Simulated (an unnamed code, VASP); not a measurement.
## One calculation of TaN, two programs

```
Ta N
1.0
    -0.32812    2.18744    2.21654
     1.85933    0.00000    1.88842
     2.18744    2.18744   -0.32812
Ta N
1 1
Direct
  0.50000 0.50000 0.50000
  0.00000 0.00000 0.00000
```

Change from the starting cell: engineering shear strain xz -0.3000, normal strain along z +0.0133.

Alike in both runs: task single point; functional PBEsol; k mesh 18 × 18 × 18; occupations gaussian, width 0.15 eV; no spin polarisation.

|  | VASP | unnamed code |
| --- | --- | --- |
| version | VASP 6.6.1 | unnamed code |
| potentials or method | VASP PAW PBE potentials, release 64 (Ta_pv, N) | scalar-relativistic, plane waves, PAW |
| plane-wave cutoff (eV) | 520 | 520 |
| valence electrons in the cell | 16 | 18 |

VASP gave:

```
gap on the k mesh at the Fermi level (eV)                     : none
pressure (GPa)                                                : 6.2
traceless stress, the component that is largest in VASP (GPa) : 28.98
```

Task: What did the unnamed code give for the same quantities?

Result: gap on the k mesh at the Fermi level (eV): none; pressure (GPa): 4.9; traceless stress, the component that is largest in VASP (GPa): 29.10.

VASP's potentials were made for PBE, not for PBEsol, and the unnamed code warns of the same on its side. A gap of «none» marks a metal or a gap that the smearing closes. The functional is the same, so the differences come from potentials, cutoffs and numerics. VASP's potentials hold 16 valence electrons a cell and the unnamed code's 18, so a difference there can come from the potentials and not from the codes.

Neither program's run includes spin-orbit coupling.

Run times:

- unnamed code: 11 s of wall time on 1 thread of an AMD EPYC 9R45 (Zen 5), started by `dft run input.yaml --threads 1 --pin off --max-ram 2048MiB --backend cpu --events-out ev --progress --plain --runs-dir out`.

Each run was timed once on a host shared with other jobs, which can slow it. A run may also have computed things that aren't shown. The unnamed code was a development build.
